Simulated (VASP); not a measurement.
# Mg (P6/mmm) in VASP: single point with PBEsol

Aim: the single point of Mg with PBEsol.

Everything below comes from runs of VASP 6.6.1. Logs are shortened: lines on timing, memory, paths and dates and some standing lists are left out, and cuts for length are marked.

### 1 The cell of the first run

The structure is hexagonal, space group P6/mmm (No. 191). Conventional cell: a = 3.082 Å, b = 3.082 Å, c = 3.036 Å, α = 90.00°, β = 90.00°, γ = 120.00°. Mg (site symmetry 6/mmm) has 8 Mg at 3.04 to 3.08 Å within 4.0 Å.

This isn't the form of Mg at room conditions, which is hcp.

### 2 Single point, PBEsol

INCAR

```
PREC     = Accurate       # precision mode
ENCUT    = 520            # plane-wave cutoff, eV
EDIFF    = 1E-6           # SCF threshold, eV
ISMEAR   = 0              # smearing method
SIGMA    = 0.15           # smearing width, eV
LREAL    = False          # projectors in reciprocal space
LASPH    = True           # aspherical terms in the spheres
NELM     = 100            # most SCF steps
ALGO     = Fast           # electronic algorithm
ISIF     = 2              # what is computed and relaxed
LWAVE    = False          # write WAVECAR
LCHARG   = True           # write CHGCAR
GGA      = PS             # functional
LELF     = True           # ELF
LVHAR    = True         
NBANDS   = 12             # bands
```

KPOINTS

```
regular mesh
0
Gamma
  8 8 6
```

POSCAR

```
Mg
1.0
   -1.5408683213      2.6688622201     -3.0360888843
    1.5408683213     -2.6688622201     -3.0360888843
   -4.6226049636     -2.6688622202      0.0000000000
Mg
4
Direct
    0.2500000000      0.7500000000      0.5000000000
    0.7500000000      0.2500000000      0.5000000000
    0.5000000000      0.5000000000      0.0000000000
    0.0000000000      0.0000000000      0.0000000000
```

Potentials or basis: VASP PAW PBE potentials, release 64 (Mg).

Command:

```bash
$ cat potpaw_PBE.64/Mg/POTCAR > POTCAR
$ mpirun -np 1 vasp_std > vasp.out
```

OUTCAR:

```text
PREC = Accurate
   ENCUT = 520
   EDIFF = 1E-6
   ISMEAR = 0
   LREAL = False
   LASPH = True
   NELM = 100
   ISIF = 2
   GGA = PS

 ion  position               nearest neighbor table
   1  0.250  0.750  0.500-   2 3.04   2 3.04   3 3.08   4 3.08   4 3.08   3 3.08   2 3.08   2 3.08

   2  0.750  0.250  0.500-   1 3.04   1 3.04   4 3.08   3 3.08   4 3.08   3 3.08   1 3.08   1 3.08

   3  0.500  0.500  0.000-   4 3.04   4 3.04   2 3.08   1 3.08   2 3.08   1 3.08   4 3.08   4 3.08

   4  0.000  0.000  0.000-   3 3.04   3 3.04   1 3.08   2 3.08   2 3.08   1 3.08   3 3.08   3 3.08

  LATTYP: Found a base centered orthorhombic cell.
 ALAT       =     6.0721777686
 B/A-ratio  =     1.0150350533
 C/A-ratio  =     0.8790461419

  Lattice vectors:

 A1 = (  -1.5408683213,   2.6688622201,  -3.0360888843)
 A2 = (   1.5408683213,  -2.6688622201,  -3.0360888843)
 A3 = (  -4.6226049636,  -2.6688622202,   0.0000000000)

Analysis of symmetry for initial positions (statically):
=====================================================================
 Subroutine PRICEL returns following result:

  LATTYP: Found a hexagonal cell.
 ALAT       =     3.0817366424
 C/A-ratio  =     0.9851876512

  Lattice vectors:

 A1 = (  -3.0817366424,  -0.0000000001,   0.0000000000)
 A2 = (   1.5408683211,   2.6688622201,   0.0000000000)
 A3 = (  -0.0000000000,  -0.0000000000,  -3.0360888843)

   4 primitive cells build up your supercell.

 Routine SETGRP: Setting up the symmetry group for a
 base centered orthorhombic supercell.

 Subroutine GETGRP returns: Found  8 space group operations
 (whereof  8 operations were pure point group operations)
 out of a pool of  8 trial point group operations.

The static configuration has the point symmetry D_2h.

Analysis of symmetry for dynamics (positions and initial velocities):
=====================================================================
 Subroutine PRICEL returns following result:

  LATTYP: Found a hexagonal cell.
 ALAT       =     3.0817366424
 C/A-ratio  =     0.9851876512

  Lattice vectors:

 A1 = (  -3.0817366424,  -0.0000000001,   0.0000000000)
 A2 = (   1.5408683211,   2.6688622201,   0.0000000000)
 A3 = (  -0.0000000000,  -0.0000000000,  -3.0360888843)

   4 primitive cells build up your supercell.

 Routine SETGRP: Setting up the symmetry group for a
 base centered orthorhombic supercell.

 Subroutine GETGRP returns: Found  8 space group operations
 (whereof  8 operations were pure point group operations)
 out of a pool of  8 trial point group operations.

The dynamic configuration has the point symmetry D_2h.

 Subroutine INISYM returns: Found  8 space group operations
 (whereof  8 operations are pure point group operations),
 and found     4 'primitive' translations

----------------------------------------------------------------------------------------

                                     Primitive cell

  volume of cell :      24.9710

  direct lattice vectors                    reciprocal lattice vectors
    -3.081736642 -0.000000000  0.000000000    -0.324492361  0.187345752  0.000000000
     1.540868321  2.668862220  0.000000000    -0.000000000  0.374691504 -0.000000000
    -0.000000000 -0.000000000 -3.036088884     0.000000000  0.000000000 -0.329371121

  length of vectors
     3.081736642  3.081736642  3.036088884     0.374691504  0.374691504  0.329371121

  position of ions in fractional coordinates (direct lattice)
     1.000000000  0.000000000  0.000000000

  ion indices of the primitive-cell ions
   primitive index   ion index
                 1           1

----------------------------------------------------------------------------------------

 KPOINTS: regular mesh

Automatic generation of k-mesh.
 Grid dimensions read from file:
 generate k-points for:    8    8    6

 Generating k-lattice:

  Cartesian coordinates                     Fractional coordinates (reciprocal lattice)
    -0.010140386  0.017563664 -0.020585695     0.125000000  0.000000000  0.000000000
     0.010140386 -0.017563664 -0.020585695     0.000000000  0.125000000 -0.000000000
    -0.027041030 -0.015612146  0.000000000     0.000000000  0.000000000  0.166666667

  Length of vectors
     0.028897761  0.028897761  0.031224292

  Shift w.r.t. Gamma in fractional coordinates (k-lattice)
     0.000000000  0.000000000  0.000000000

 Subroutine IBZKPT returns following result:
 ===========================================

 Found     84 irreducible k-points:

 Following reciprocal coordinates:
            Coordinates               Weight
  0.000000  0.000000  0.000000      1.000000
  0.125000 -0.000000  0.000000      4.000000
  0.250000 -0.000000  0.000000      4.000000
  0.375000  0.000000  0.000000      4.000000
  0.500000 -0.000000  0.000000      2.000000
  0.125000  0.125000  0.000000      2.000000
[... 16 lines left out ...]
  0.125000  0.000000  0.166667      8.000000
  0.250000 -0.000000  0.166667      8.000000
 [... further k-points ...]
   k-points           NKPTS =     84   k-points in BZ     NKDIM =     84   number of bands    NBANDS=     12
   number of dos      NEDOS =    301   number of ions     NIONS =      4
   total plane-waves  NPLWV =  40960
   dimension x,y,z NGX =    32 NGY =   32 NGZ =   40
   dimension x,y,z NGXF=    64 NGYF=   64 NGZF=   80
   ions per type =               4
   NGX,Y,Z   is equivalent  to a cutoff of  12.30, 12.30, 12.46 a.u.
   NGXF,Y,Z  is equivalent  to a cutoff of  24.59, 24.59, 24.92 a.u.
 SYSTEM =  unknown system
   PREC   = accura    normal or accurate (medium, high low for compatibility)
   ISTART =      0    job   : 0-new  1-cont  2-samecut
   ICHARG =      2    charge: 1-file 2-atom 10-const
   ISPIN  =      1    spin polarized calculation?
   LNONCOLLINEAR =      F non collinear calculations
   LSORBIT =      F    spin-orbit coupling
   LASPH  =      T    aspherical Exc in radial PAW
   ENCUT  =  520.0 eV  38.22 Ry    6.18 a.u.   8.04  8.04  9.92*2*pi/ulx,y,z
   NELM   =    100;   NELMIN=  2; NELMDL= -5     # of ELM steps
   EDIFF  = 0.1E-05   stopping-criterion for ELM
   LREAL  =      F    real-space projection
   EDIFFG = 0.1E-04   stopping-criterion for IOM
   NSW    =      0    number of steps for IOM
   IBRION =     -1    ionic relax: 0-MD 1-quasi-New 2-CG
   NFREE  =      0    steps in history (QN), initial steepest desc. (CG)
   ISIF   =      2    stress and relaxation
   ISYM   =      2    0-nonsym 1-usesym 2-fastsym
   POTIM  = 0.5000    time-step for ionic-motion
   TEBEG  =    0.0;   TEEND  =   0.0 temperature during run
   PSTRESS=    0.0 pullay stress
   NELECT =       8.0000    total number of electrons
   NUPDOWN=      -1.0000    fix difference up-down
   EMIN   =  10.00;   EMAX   =-10.00  energy-range for DOS
   EFERMI =   0.00;   METHOD = LEGACY
   ISMEAR =     0;   SIGMA  =   0.15  broadening in eV -4-tet -1-fermi 0-gaus
   EFERMI_NEDOS =   21; number of points for ismear=-14 and -15
   IALGO  =     68    algorithm
   IMIX   =      4    mixing-type and parameters
     AMIX     =   0.40;   BMIX     =  1.00
     AMIX_MAG =   1.60;   BMIX_MAG =  1.00
  volume/ion in A,a.u.               =      24.97       168.51
  Fermi-wavevector in a.u.,A,eV,Ry     =   0.705677  1.333537  6.775434  0.497980
  Thomas-Fermi vector in A             =   1.791253
   LORBIT       =      0    0 simple, 1 ext, 2 COOP (PROOUT), +10 PAW based schemes
   GGA     = PS    functional components
   LHFCALC =     F    Hartree Fock is set to
   AEXX    =    0.0000 exact exchange contribution
   IVDW    =     0    specifies the selected vdW correction
   LEPSILON=     F    determine dielectric tensor
   LRPA    =     F    only Hartree local field effects (RPA)
 non-spin polarized calculation
 RMM-DIIS sequential band-by-band and
 Gauss-broadening in eV      SIGMA  =   0.15
  energy-cutoff  :      520.00
  volume of cell :       99.88
 maximum number of plane-waves:      2740
   NGX = 17   NGY = 17   NGZ = 19

 number of electron       8.0000000 magnetization

 Free energy of the ion-electron system (eV)
  ---------------------------------------------------
  ext. energy  EPLUGINS =         0.00000000
  ---------------------------------------------------
  free energy    TOTEN  =        -5.93567748 eV

  energy without entropy =       -5.90505661  energy(sigma->0) =       -5.92036704

 E-fermi :   2.1313     XC(G=0):  -8.2573

 val. band max:        2.1097976565   @ k =  -0.3750   0.1250  -0.0000
 cond. band min:       2.1376869673   @ k =   0.3750   0.0000   0.1667
 fundamental gap:      0.0278893108
 Fermi energy:         2.1312982239

 k-point     1 :       0.0000    0.0000    0.0000
  band No.  band energies     occupation
      1      -4.4303      2.00000
      2       0.5615      2.00000
      3       0.9195      2.00000
      4       3.0295      0.00000
      5       3.0295      0.00000
      6       3.5402      0.00000
      7       3.5402      0.00000
      8       7.1628      0.00000
      9       7.1628      0.00000
     10       8.1688      0.00000
     11       8.1688      0.00000
     12       9.0596      0.00000

 k-point     2 :       0.1250   -0.0000    0.0000
  band No.  band energies     occupation
      1      -4.3048      2.00000
      2       0.6762      2.00000
      3       1.0436      2.00000
      4       1.5230      2.00000
      5       3.3210      0.00000
      6       3.4575      0.00000
      7       5.0616      0.00000
      8       5.9877      0.00000
      9       7.1841      0.00000
     10       7.7737      0.00000
     11       8.6242      0.00000
     12       8.7636      0.00000
[... 301 lines left out ...]
 k-point    23 :       0.1250    0.0000    0.1667
  band No.  band energies     occupation
      1      -4.1579      2.00000
      2      -0.7009      2.00000
      3       1.6589      1.99999
      4       2.6737      0.00000
      5       3.4213      0.00000
      6       3.5809      0.00000
      7       4.7121      0.00000
      8       5.7453      0.00000
      9       6.8113      0.00000
     10       6.9080      0.00000
     11       8.5758      0.00000
     12       8.8554      0.00000

 k-point    24 :       0.2500   -0.0000    0.1667
  band No.  band energies     occupation
      1      -3.7827      2.00000
      2      -0.3391      2.00000
      3       0.1309      2.00000
      4       3.0219      0.00000
      5       3.2972      0.00000
      6       3.9338      0.00000
      7       3.9386      0.00000
      8       6.2379      0.00000
      9       7.2800      0.00000
     10       7.4281      0.00000
     11       7.4904      0.00000
     12       7.6120      0.00000

 [... further k-points ...]

------------------------ aborting loop because EDIFF is reached ----------------------------------------

  FORCE on cell =-STRESS in cart. coord.  units (eV):
  Direction    XX          YY          ZZ          XY          YZ          ZX
  --------------------------------------------------------------------------------------
  -------------------------------------------------------------------------------------
  Total       -0.2067357      0.0501202      0.2340806     -0.2224438      0.0000000      0.0000000
  in kB       -3.3161182      0.8039469      3.7547400     -3.5680811      0.0000000      0.0000000
  external PRESSURE =       0.4141896 kB  Pullay stress =       0.0000000 kB

 VOLUME and BASIS-vectors are now :
 -----------------------------------------------------------------------------
  energy-cutoff  :      520.00
  volume of cell :       99.88
      direct lattice vectors                 reciprocal lattice vectors
    -1.540868321  2.668862220 -3.036088884    -0.081123090  0.140509314 -0.164685561
     1.540868321 -2.668862220 -3.036088884     0.081123090 -0.140509314 -0.164685561
    -4.622604964 -2.668862220  0.000000000    -0.162246181 -0.093672876  0.000000000

 POSITION                                       TOTAL-FORCE (eV/Angst)
 -----------------------------------------------------------------------------------
     -1.54087     -2.66886     -3.03609        -0.000000      0.000000     -0.000000
     -3.08174     -0.00000     -3.03609        -0.000000      0.000000      0.000000
      0.00000      0.00000     -3.03609         0.000000     -0.000000     -0.000000
      0.00000      0.00000      0.00000         0.000000     -0.000000      0.000000
 -----------------------------------------------------------------------------------
    total drift:                               -0.000000      0.000000      0.000000

  FREE ENERGIE OF THE ION-ELECTRON SYSTEM (eV)
  ---------------------------------------------------
  free  energy   TOTEN  =        -5.9356774789 eV

  energy  without entropy=       -5.9050566093  energy(sigma->0) =       -5.92036704
```

Run time: 58 s. Hardware: 1 thread of AMD EPYC 7R13 (Zen 3), shared host; peak memory 0.21 GiB.

What came out:

```yaml
Free_energy: -5.9357 eV
Pressure: 0.0 GPa
Band_gap_on_the_k_mesh: zero (bands 4 and 5 overlap by 2.75 eV)
```

Levels at points of the mesh, in eV from the Fermi level:
```tsv
k point	band 1	band 2	band 3	band 4	band 5	band 6	band 7	band 8
(0.00, 0.00, 0.00)	-6.56	-1.57	-1.21	0.90	0.90	1.41	1.41	5.03
(0.50, 0.00, 0.00)	-4.57	-4.57	0.26	0.26	0.70	0.70	2.98	2.98
(0.50, 0.50, 0.00)	-2.84	-2.67	-2.67	-2.27	1.54	2.08	2.08	2.34
(0.00, 0.00, 0.50)	-5.25	-5.25	1.54	1.54	2.34	2.34	3.03	3.03
(0.50, 0.00, 0.50)	-3.28	-3.28	-3.28	-3.28	3.70	3.70	3.70	3.70
(0.50, 0.50, 0.50)	-1.57	-1.57	-1.54	-1.54	-1.21	-1.21	-1.04	-1.04
```

Caveat: the PAW data sets were made with another functional, which shifts forces and pressure a little.

The gap in the log of VASP goes by the Fermi energy; the results here count the filled bands.